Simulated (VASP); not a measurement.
# Cu (Fm-3m) in VASP: single point with PBE

Aim: the single point of Cu with PBE.

Everything below comes from runs of VASP 6.6.1. Logs are shortened: lines on timing, memory, paths and dates and some standing lists are left out, and cuts for length are marked.

## (1) The cell of the first run

Symmetry: Fm-3m, No. 225, cubic system. Conventional cell: a = 3.630 Å, b = 3.630 Å, c = 3.630 Å, α = 90.00°, β = 90.00°, γ = 90.00°. Cu (site symmetry m-3m) has 12 Cu at 2.57 Å within 3.4 Å.

## (2) Single point, PBE

File INCAR:

```
  PREC = Accurate
  ENCUT = 600
  EDIFF = 1E-6
  ISMEAR = 0
  SIGMA = 0.1
  LREAL = F
  LASPH = T
  NELM = 120
  ALGO = Normal
  ISIF = 2
  LWAVE = F
  LCHARG = F
  GGA = PE
  NBANDS = 12
  GGA_COMPAT = F
```

File KPOINTS:

```
Automatic mesh
0
Gamma
  20 20 20
```

File POSCAR:

```
Cu
1.0
    0.0000000000      1.8149675503      1.8149675503
    1.8149675503      0.0000000000      1.8149675503
    1.8149675503      1.8149675503      0.0000000000
Cu
1
Direct
    0.0000000000      0.0000000000      0.0000000000
```

Potentials or basis: VASP PAW PBE potentials, release 64 (Cu).

Launch:

```
> cat potpaw_PBE.64/Cu/POTCAR > POTCAR
> mpirun -np 1 vasp_std > vasp.out
```

OUTCAR:

```text
PREC = Accurate
   ENCUT = 600
   EDIFF = 1E-6
   ISMEAR = 0
   LREAL = F
   LASPH = T
   NELM = 120
   ISIF = 2
   GGA = PE

 ion  position               nearest neighbor table
   1  0.000  0.000  0.000-

  LATTYP: Found a face centered cubic cell.
 ALAT       =     3.6299351006

  Lattice vectors:

 A1 = (   0.0000000000,   1.8149675503,   1.8149675503)
 A2 = (   1.8149675503,   0.0000000000,   1.8149675503)
 A3 = (   1.8149675503,   1.8149675503,   0.0000000000)

Analysis of symmetry for initial positions (statically):
=====================================================================
 Subroutine PRICEL returns:
 Original cell was already a primitive cell.

 Routine SETGRP: Setting up the symmetry group for a
 face centered cubic supercell.

 Subroutine GETGRP returns: Found 48 space group operations
 (whereof 48 operations were pure point group operations)
 out of a pool of 48 trial point group operations.

The static configuration has the point symmetry O_h .

Analysis of symmetry for dynamics (positions and initial velocities):
=====================================================================
 Subroutine PRICEL returns:
 Original cell was already a primitive cell.

 Routine SETGRP: Setting up the symmetry group for a
 face centered cubic supercell.

 Subroutine GETGRP returns: Found 48 space group operations
 (whereof 48 operations were pure point group operations)
 out of a pool of 48 trial point group operations.

The dynamic configuration has the point symmetry O_h .

 Subroutine INISYM returns: Found 48 space group operations
 (whereof 48 operations are pure point group operations),
 and found     1 'primitive' translations

----------------------------------------------------------------------------------------

                                     Primitive cell

  volume of cell :      11.9574

  direct lattice vectors                    reciprocal lattice vectors
     0.000000000  1.814967550  1.814967550    -0.275487019  0.275487019  0.275487019
     1.814967550  0.000000000  1.814967550     0.275487019 -0.275487019  0.275487019
     1.814967550  1.814967550  0.000000000     0.275487019  0.275487019 -0.275487019

  length of vectors
     2.566751725  2.566751725  2.566751725     0.477157514  0.477157514  0.477157514

  position of ions in fractional coordinates (direct lattice)
     0.000000000  0.000000000  0.000000000

  ion indices of the primitive-cell ions
   primitive index   ion index
                 1           1

----------------------------------------------------------------------------------------
[... 76 lines left out ...]
   ISIF   =      2    stress and relaxation
   ISYM   =      2    0-nonsym 1-usesym 2-fastsym
   POTIM  = 0.5000    time-step for ionic-motion
   TEBEG  =    0.0;   TEEND  =   0.0 temperature during run
   PSTRESS=    0.0 pullay stress
   NELECT =      11.0000    total number of electrons
   NUPDOWN=      -1.0000    fix difference up-down
   EMIN   =  10.00;   EMAX   =-10.00  energy-range for DOS
   EFERMI =   0.00;   METHOD = LEGACY
   ISMEAR =     0;   SIGMA  =   0.10  broadening in eV -4-tet -1-fermi 0-gaus
   EFERMI_NEDOS =   21; number of points for ismear=-14 and -15
   IALGO  =     38    algorithm
   IMIX   =      4    mixing-type and parameters
     AMIX     =   0.40;   BMIX     =  1.00
     AMIX_MAG =   1.60;   BMIX_MAG =  1.00
  volume/ion in A,a.u.               =      11.96        80.69
  Fermi-wavevector in a.u.,A,eV,Ry     =   1.592185  3.008793 34.491491  2.535053
  Thomas-Fermi vector in A             =   2.690609
   LORBIT       =      0    0 simple, 1 ext, 2 COOP (PROOUT), +10 PAW based schemes
   GGA     = PE    functional components
   LHFCALC =     F    Hartree Fock is set to
   AEXX    =    0.0000 exact exchange contribution
   IVDW    =     0    specifies the selected vdW correction
   LEPSILON=     F    determine dielectric tensor
   LRPA    =     F    only Hartree local field effects (RPA)
 non-spin polarized calculation
 Gauss-broadening in eV      SIGMA  =   0.10
  energy-cutoff  :      600.00
  volume of cell :       11.96
 maximum number of plane-waves:       415
 NGX is ok and might be reduce to    24

 number of electron      10.9999998 magnetization

 Free energy of the ion-electron system (eV)
  ---------------------------------------------------
  ext. energy  EPLUGINS =         0.00000000
  ---------------------------------------------------
  free energy    TOTEN  =        -3.72944327 eV

  energy without entropy =       -3.72810957  energy(sigma->0) =       -3.72877642

 E-fermi :   7.4067     XC(G=0): -12.6541

 val. band max:        7.3877866068   @ k =   0.5000   0.2500   0.1000
 cond. band min:       7.4535194161   @ k =   0.5000   0.3500   0.1500
 fundamental gap:      0.0657328093
 Fermi energy:         7.4066669990

 k-point     1 :       0.0000    0.0000    0.0000
  band No.  band energies     occupation
      1      -1.8242      2.00000
      2       4.4453      2.00000
      3       4.4453      2.00000
      4       4.4453      2.00000
      5       5.2517      2.00000
      6       5.2517      2.00000
      7      29.9279      0.00000
      8      32.4767      0.00000
      9      32.4767      0.00000
     10      32.4767      0.00000
     11      34.9594      0.00000
     12      34.9594      0.00000
[... 331 lines left out ...]
 k-point    24 :      -0.3500    0.0500    0.0000
  band No.  band energies     occupation
      1       1.9645      2.00000
      2       4.4713      2.00000
      3       4.5104      2.00000
      4       4.6464      2.00000
      5       5.5616      2.00000
      6       5.8402      2.00000
      7      14.6417      0.00000
      8      27.0845      0.00000
      9      29.4815      0.00000
     10      30.3905      0.00000
     11      32.7221      0.00000
     12      34.4429      0.00000

 [... further k-points ...]
[... 5 lines left out ...]
  --------------------------------------------------------------------------------------
  -------------------------------------------------------------------------------------
  Total        0.0461739      0.0461739      0.0461739      0.0000000      0.0000000     -0.0000000
  in kB        6.1868600      6.1868600      6.1868600      0.0000000      0.0000000     -0.0000000
  external PRESSURE =       6.1868600 kB  Pullay stress =       0.0000000 kB

 VOLUME and BASIS-vectors are now :
 -----------------------------------------------------------------------------
  energy-cutoff  :      600.00
  volume of cell :       11.96
      direct lattice vectors                 reciprocal lattice vectors
     0.000000000  1.814967550  1.814967550    -0.275487019  0.275487019  0.275487019
     1.814967550  0.000000000  1.814967550     0.275487019 -0.275487019  0.275487019
     1.814967550  1.814967550  0.000000000     0.275487019  0.275487019 -0.275487019

 POSITION                                       TOTAL-FORCE (eV/Angst)
 -----------------------------------------------------------------------------------
      0.00000      0.00000      0.00000        -0.000000      0.000000     -0.000000
 -----------------------------------------------------------------------------------
    total drift:                               -0.000000      0.000000     -0.000000

  FREE ENERGIE OF THE ION-ELECTRON SYSTEM (eV)
  ---------------------------------------------------
  free  energy   TOTEN  =        -3.7294432720 eV

  energy  without entropy=       -3.7281095743  energy(sigma->0) =       -3.72877642
```

OSZICAR:

```text
N       E                     dE             d eps       ncg     rms          rms(c)
DAV:   1     0.460142409817E+02    0.46014E+02   -0.58989E+03  6752   0.173E+03
DAV:   2    -0.309720331715E+01   -0.49111E+02   -0.45314E+02  6288   0.217E+02
DAV:   3    -0.461686876415E+01   -0.15197E+01   -0.15119E+01  7272   0.435E+01
DAV:   4    -0.462654573107E+01   -0.96770E-02   -0.96756E-02  6916   0.305E+00
DAV:   5    -0.462663570210E+01   -0.89971E-04   -0.89971E-04  7420   0.301E-01    0.765E+00
DAV:   6    -0.411805500478E+01    0.50858E+00   -0.14638E+01  7340   0.732E+01    0.398E+00
DAV:   7    -0.374159246178E+01    0.37646E+00   -0.23338E+00  7332   0.292E+01    0.569E-01
DAV:   8    -0.373107281146E+01    0.10520E-01   -0.46104E-03  7176   0.106E+00    0.305E-01
DAV:   9    -0.372944417217E+01    0.16286E-02   -0.10213E-02  7620   0.178E+00    0.312E-02
DAV:  10    -0.372944411874E+01    0.53424E-07   -0.48597E-05  9200   0.119E-01    0.704E-03
DAV:  11    -0.372944327200E+01    0.84674E-06   -0.39856E-07  5248   0.103E-02
   1 F= -.37294433E+01 E0= -.37287764E+01  d E =-.133370E-02
```

Wall time 38 s (1 thread of Intel Xeon 8481C, shared host); peak memory 0.17 GiB.

What came out:

```
Free energy            : -3.7294 eV
Pressure               : 0.6 GPa
Band gap on the k mesh : zero (an odd number of electrons rules out a gap without spin polarisation)
```

Levels at points of the mesh, in eV from the Fermi level:
```
           k point  band 2  band 3  band 4  band 5  band 6  band 7  band 8  band 9  band 10  band 11
(0.00, 0.00, 0.00)   -2.96   -2.96   -2.96   -2.15   -2.15   22.52   25.07   25.07    25.07    27.55
(0.50, 0.00, 0.00)   -2.99   -2.99   -1.60   -1.60   -0.94    3.72   21.02   21.91    21.91    24.93
(0.50, 0.50, 0.00)   -4.33   -1.62   -1.46   -1.46    1.53    7.05   13.01   13.01    17.48    20.08
```

The gap in the log of VASP goes by the Fermi energy; the results here count the filled bands.